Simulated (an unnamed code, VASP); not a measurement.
**In: VASP beside the unnamed code**

Contents of INCAR:

```
SYSTEM = In
PREC = Accurate ; ENCUT = 600
EDIFF = 1E-7 ; ISMEAR = 0
SIGMA = 0.1 ; LREAL = .False.
LASPH = .True. ; NELM = 100
ALGO = Fast ; ISIF = 3
LWAVE = .False. ; LCHARG = .False.
GGA = PE ; IBRION = 2
NSW = 90 ; EDIFFG = -0.04
```

KPOINTS

```
Automatic mesh
0
Gamma
  6 6 6
  0 0 0
```

POSCAR

```
In
1.0
    2.6803232700      0.0000000000      0.0000000000
    0.0000000000      2.7542942500      0.0000000000
    0.0000000000      0.0000000000      3.4738872300
In
1
Direct
    0.5000000000      0.0000000000      0.5000000000
```

Input for the unnamed code:

```yaml
crystal:
  lattice:
    - [2.68032327, 0.0, 0.0]
    - [0.0, 2.75429425, 0.0]
    - [0.0, 0.0, 3.47388723]
  atoms:
    - { symbol: In, position: [0.5, 0.0, 0.5] }
basis:
  ecutwfc: 420
kpoints:
  mp_grid: { grid: [6, 6, 6] }
hamiltonian:
  xc: pbe
scf:
  occupations: { method: gaussian, width: 0.1 }
  lower_state_search: "off"
output:
  forces: true
  stress: true
  eigenvalues: true
relax:
  adjacent_minimum: "off"
  f_tol: 0.04
  max_steps: 70
  cell: { stress_tol: 0.4 }
```

Alike in both runs: task relaxation of cell and atoms; functional PBE; k mesh 6 × 6 × 6; occupations gaussian, width 0.1 eV; no spin polarisation.

```csv
,VASP,unnamed code
version,VASP 6.6.1,unnamed code
potentials or method,"VASP PAW PBE potentials, release 64 (In_d), cutoff 600 eV","scalar-relativistic, plane waves, PAW"
valence electrons in the cell,13,13
```

```tsv
	VASP	unnamed code	unnamed code less VASP
gap on the k mesh at the Fermi level, each at its own relaxed structure (eV)	none	none	-
relaxed volume (Å³/atom)	30.35	30.34	-0.011
relaxed cell length with the largest relative difference (Å)	3.235	3.228	-0.0065
```

A gap of «none» marks a metal or a gap that the smearing closes.

The k mesh is coarse, so the values compare programs but aren't converged. Noted on VASP's run: the volume moved by over 15 %.

How long it took:

|  | VASP | unnamed code |
| --- | --- | --- |
| wall time | not given | 33 s |
| run on | 1 core | 1 thread |
| processor | Intel Xeon Platinum 8259CL (Skylake/Cascade Lake) | Intel Xeon at 2.5 GHz (Skylake/Cascade Lake) |
| launch command | `mpirun -np 1 vasp_std > vasp.out` | `dft run input.yaml --threads 1 --pin off --max-ram 2560MiB --backend cpu --events-out ev --progress --plain --runs-dir out` |

Each run was timed once on a shared host, so it is rough. The unnamed code's time covers its whole relaxation, of 12 steps. The unnamed code was a development build.
